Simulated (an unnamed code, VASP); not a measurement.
**One calculation of CsHf2Os, two programs**

```
CELL_PARAMETERS angstrom
4.15668 0.00000 0.00000
-2.07834 3.59979 0.00000
0.00000 0.00000 18.27251
ATOMIC_POSITIONS crystal
Cs 0.33333 0.66667 0.75000
Cs 0.66667 0.33333 0.25000
Hf 0.33333 0.66667 0.44022
Hf 0.66667 0.33333 0.94022
Hf 0.66667 0.33333 0.55978
Hf 0.33333 0.66667 0.05978
Os 0.00000 0.00000 0.50000
Os 0.00000 0.00000 0.00000
```

Alike in both runs: functional PBE; k mesh 6 × 6 × 1; occupations gaussian, width 0.1 eV; no spin polarisation.

The unnamed code relaxed the structure, and its values are those at the end. VASP's run is a single point on that final structure, the one shown.

|  | VASP | unnamed code |
| --- | --- | --- |
| version | VASP 6.6.1 | unnamed code |
| potentials or method | VASP PAW PBE potentials, release 64 (Cs_sv, Hf_pv, Os) | scalar-relativistic, plane waves, PAW |
| plane-wave cutoff (eV) | 520 | 420 |
| valence electrons in the cell | 74 | 154 |

```tsv
	VASP	unnamed code	unnamed code less VASP
gap on the k mesh at the Fermi level (eV)	none	none	-
pressure (GPa)	-0.4	0.0	+0.37
rms of the force components (eV/Å)	0.036	0.002	-0.0340
```

A gap of «none» marks a metal or a gap that the smearing closes. VASP's potentials hold 74 valence electrons a cell and the unnamed code's 154, so a difference there can come from the potentials and not from the codes.

Neither program's run includes spin-orbit coupling.

Cost of the runs:

|  | unnamed code | VASP |
| --- | --- | --- |
| wall time | 107 s | not given |
| run on | 1 thread | 1 core |
| processor | Intel Xeon Platinum 8259CL (Skylake/Cascade Lake) | virtual AMD Turin |
| launch command | `dft run input.yaml --threads 1 --pin off --max-ram 2560MiB --backend cpu --events-out ev --progress --plain --runs-dir out` | `mpirun -np 1 vasp_std > vasp.out` |

Each time is that of a single run on a host shared with other jobs, which can slow it. The unnamed code's time covers its whole relaxation, of 10 steps. The unnamed code was a development build.
